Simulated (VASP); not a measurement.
Write the native input for VASP 6.6.1 that does the following.

* Task: single point
* Functional: PBE
* Potentials or basis: VASP PAW PBE potentials, release 64 (Si)
* Cutoff: 520 eV
* k mesh: 15 × 15 × 1
* Occupations: gaussian, width 0.1 eV
* Spin: no spin polarisation
* Dipole correction: yes
* Further INCAR settings: ALGO = Normal; EDIFF = 1e-06; NBANDS = 11

The structure of Si lies in POSCAR:

```
Si
1.0
    3.8130000000      0.0000000000      0.0000000000
   -1.9065000000      3.3021548646      0.0000000000
    0.0000000000      0.0000000000     28.0000000000
Si
2
Direct
    0.3333333333      0.6666666667      0.5076607143
    0.6666666667      0.3333333333      0.4923392857
```

The input as run:

INCAR

```
SYSTEM = Si
  PREC = Accurate
  ENCUT = 520
  EDIFF = 1E-6
  ISMEAR = 0
  SIGMA = 0.1
  LREAL = .False.
  LASPH = .True.
  NELM = 80
  ALGO = Normal
  ISIF = 2
  LWAVE = .False.
  LCHARG = .True.
  LDIPOL = .True.
  IDIPOL = 3
  DIPOL = 0.5 0.5 0.500
  GGA = PE
  LELF = .True.
  LVHAR = .True.
  LVACPOTAV = .True.
  NBANDS = 11
```

KPOINTS

```
Automatic mesh
0
Gamma
  15 15 1
  0 0 0
```

Potentials or basis: VASP PAW PBE potentials, release 64 (Si).

The run is started by

```console
$ cat potpaw_PBE.64/Si/POTCAR > POTCAR
$ mpirun -np 1 vasp_std > vasp.out
```

Results of the run:

- Largest force: 0.142 eV/Å
- Band gap on the k mesh: zero (filled and empty bands touch)

Run time: 70 s on 1 thread of AMD EPYC 9R45 96-Core Processor (Zen 5), on a shared host, peak memory 0.4 GiB.
